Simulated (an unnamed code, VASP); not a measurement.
**Cd in VASP and in the unnamed code**

```xyz
2
Lattice="2.8819 0.0000 0.0000 -1.4409 2.4958 0.0000 0.0000 0.0000 5.6384" Properties=species:S:1:pos:R:3 pbc="T T T"
Cd    0.0000    1.6638    1.4096
Cd    1.4409    0.8319    4.2288
```

Alike in both runs: task single point; functional LDA; k mesh 13 × 13 × 6; occupations methfessel-paxton of order 1, width 0.2 eV; no spin polarisation.

|  | VASP | unnamed code |
| --- | --- | --- |
| version | VASP 6.6.1 | unnamed code |
| potentials or method | VASP PAW LDA potentials, release 64 (Cd_sv_GW) | plane waves (420 eV) with PAW, scalar-relativistic |
| plane-wave cutoff (eV) | 630 | 420 |
| valence electrons in the cell | 40 | 40 |

```csv
,VASP,unnamed code,unnamed code less VASP
pressure (GPa),0.0,0.1,+0.06
"traceless stress, the component that is largest in VASP (GPa)",-2.47,-2.32,+0.147
```

The unnamed code warns that its potentials were made for another functional, while VASP's fit it. LDA's correlation is that of Perdew and Zunger in VASP and of Perdew and Wang (1992) in the unnamed code.

Run times:

|  | VASP | unnamed code |
| --- | --- | --- |
| wall time | not given | 2 s |
| run on | 1 core | 2 threads |
| processor | Intel Xeon Platinum 8259CL (Skylake/Cascade Lake) | Intel Xeon Platinum 8375C (Ice Lake) |
| launch command | `mpirun -np 1 vasp_std > vasp.out` | `dft run input.yaml --threads 2 --pin off --max-ram 5120MiB --backend cpu --events-out ev --progress --plain --runs-dir out` |

Each run was timed once on a host shared with other jobs, which can slow it. A time includes anything else that the run computed. The unnamed code was a development build. These times show the scale of the cost.
